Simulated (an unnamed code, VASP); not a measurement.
## Two plane-wave programs on AlN

```
Al N
1.0
     0.00000    2.18488    2.18488
     2.17067    0.00000    2.18488
     2.17067    2.18488    0.00000
Al N
1 1
Direct
  0.00000 0.00000 0.00000
  0.25000 0.25000 0.25000
```

Change from the starting cell: uniaxial_x strain -0.7%.

Alike in both runs: task single point; functional HSE06; k mesh 8 × 8 × 8; no spin polarisation.

```csv
,VASP,unnamed code
version,VASP 6.6.1,unnamed code
potentials or method,"VASP PAW PBE potentials, release 64 (Al, N)","plane waves, PAW"
plane-wave cutoff (eV),520,420
occupations,"gaussian, width 0.01 eV",fixed
valence electrons in the cell,8,8
```

The unnamed code gave:

- gap on the k mesh at the Fermi level (eV): 4.52
- pressure (GPa): 0.7
- traceless stress, the component that is largest in VASP (GPa): 0.61

Which values does VASP return?

gap on the k mesh at the Fermi level (eV): 4.52; pressure (GPa): 0.6; traceless stress, the component that is largest in VASP (GPa): 0.61.

The unnamed code's warnings: stress exchange threshold loose, stress scf threshold loose.
